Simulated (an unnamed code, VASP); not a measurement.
# Rh: VASP beside the unnamed code

```
CELL_PARAMETERS angstrom
1.89559 -4.21107 0.00000
1.89559 4.21107 0.00000
0.00000 0.00000 3.78277
ATOMIC_POSITIONS crystal
Rh 0.14286 0.85714 0.00016
Rh 0.64286 0.35714 0.49984
Rh 0.85714 0.14286 0.99984
Rh 0.35714 0.64286 0.50016
```

Alike in both runs: functional r2SCAN; k mesh 6 × 6 × 4; occupations gaussian, width 0.1 eV; no spin polarisation.

The unnamed code relaxed the structure, and its values are those at the end. VASP's run is a single point on that final structure, the one shown.

```csv
,VASP,unnamed code
version,VASP 6.6.1,unnamed code
potentials or method,"VASP PAW PBE potentials, release 64 (Rh_sv_GW)","scalar-relativistic, plane waves, PAW"
plane-wave cutoff (eV),680,500
valence electrons in the cell,68,68
```

|  | VASP | unnamed code | unnamed code less VASP |
| --- | --- | --- | --- |
| gap on the k mesh at the Fermi level (eV) | none | none | - |
| pressure (GPa) | 0.2 | 0.2 | -0.03 |
| rms of the force components (eV/Å) | 0.007 | 0.005 | -0.0029 |

VASP's potentials were made for PBE, not for r2SCAN. A gap of «none» marks a metal or a gap that the smearing closes.

The k mesh is coarse, so the values compare programs but aren't converged.
